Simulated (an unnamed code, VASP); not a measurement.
# One calculation of Cu, two programs

POSCAR

```
Cu
1.0
   -1.4427933200      1.4427933200      1.3760814500
    1.4427933200     -1.4427933200      1.3760814500
    1.4427933200      1.4427933200     -1.3760814500
Cu
1
Direct
    0.0000000000      0.0000000000      0.0000000000
```

Contents of INCAR.step1:

```
SYSTEM = Cu
  PREC = Accurate
  ENCUT = 520
  ISMEAR = 0
  SIGMA = 0.1
  LREAL = .False.
  LASPH = .True.
  NELM = 80
  NBANDS = 12
  GGA = PE
  ALGO = Normal
  EDIFF = 1E-4
  LWAVE = .True.
  LCHARG = .False.
```

INCAR.step2

```
SYSTEM = Cu
  PREC = Accurate
  ENCUT = 520
  EDIFF = 1E-6
  ISMEAR = 0
  SIGMA = 0.1
  LREAL = .False.
  LASPH = .True.
  NELM = 80
  ALGO = Normal
  ISIF = 2
  LWAVE = .False.
  LCHARG = .True.
  METAGGA = R2SCAN
  LMIXTAU = .True.
  LELF = .True.
  LVHAR = .True.
  NBANDS = 12
  ISTART = 1
```

The input KPOINTS:

```
Automatic mesh
0
Gamma
  20 20 20
  0 0 0
```

Input for the unnamed code:

```yaml
crystal:
  lattice:
    - [-1.44279332, 1.44279332, 1.37608145]
    - [1.44279332, -1.44279332, 1.37608145]
    - [1.44279332, 1.44279332, -1.37608145]
  atoms:
    - { symbol: Cu, position: [0.0, 0.0, 0.0] }
basis:
  ecutwfc: 500
kpoints:
  mp_grid: { grid: [20, 20, 20] }
hamiltonian:
  xc: r2scan
scf:
  occupations: { method: gaussian, width: 0.1 }
output:
  forces: true
  stress: true
  eigenvalues: true
  populations: true
```

Alike in both runs: task single point; functional r2SCAN; k mesh 20 × 20 × 20; occupations gaussian, width 0.1 eV; no spin polarisation.

|  | VASP | unnamed code |
| --- | --- | --- |
| version | VASP 6.6.1 | unnamed code |
| potentials or method | VASP PAW PBE potentials, release 64 (Cu) | scalar-relativistic, plane waves, PAW |
| plane-wave cutoff (eV) | 520 | 500 |
| valence electrons in the cell | 11 | 19 |

The unnamed code gave:

```
gap on the k mesh at the Fermi level (eV)                     : none
pressure (GPa)                                                : 0.3
traceless stress, the component that is largest in VASP (GPa) : -0.22
```

Which values does VASP return?

gap on the k mesh at the Fermi level (eV): none; pressure (GPa): 1.0; traceless stress, the component that is largest in VASP (GPa): -0.28.

VASP's potentials were made for PBE, not for r2SCAN. A gap of «none» marks a metal or a gap that the smearing closes. VASP's potentials hold 11 valence electrons a cell and the unnamed code's 19, so a difference there can come from the potentials and not from the codes.

Time and hardware:

|  | unnamed code | VASP |
| --- | --- | --- |
| wall time | 4.8 s | not given |
| run on | 1 thread | 1 core |
| processor | AMD EPYC 9R45 (Zen 5) | Intel Xeon Platinum 8259CL (Skylake/Cascade Lake) |
| launch command | `dft run input.yaml --threads 1 --pin off --max-ram 2560MiB --backend cpu --events-out ev --progress --plain --runs-dir out` | `mpirun -np 1 vasp_std > vasp.out` |

Each run was timed once on a shared host, so it is rough. A time includes anything else that the run computed. The unnamed code was a development build. These times show the scale of the cost.
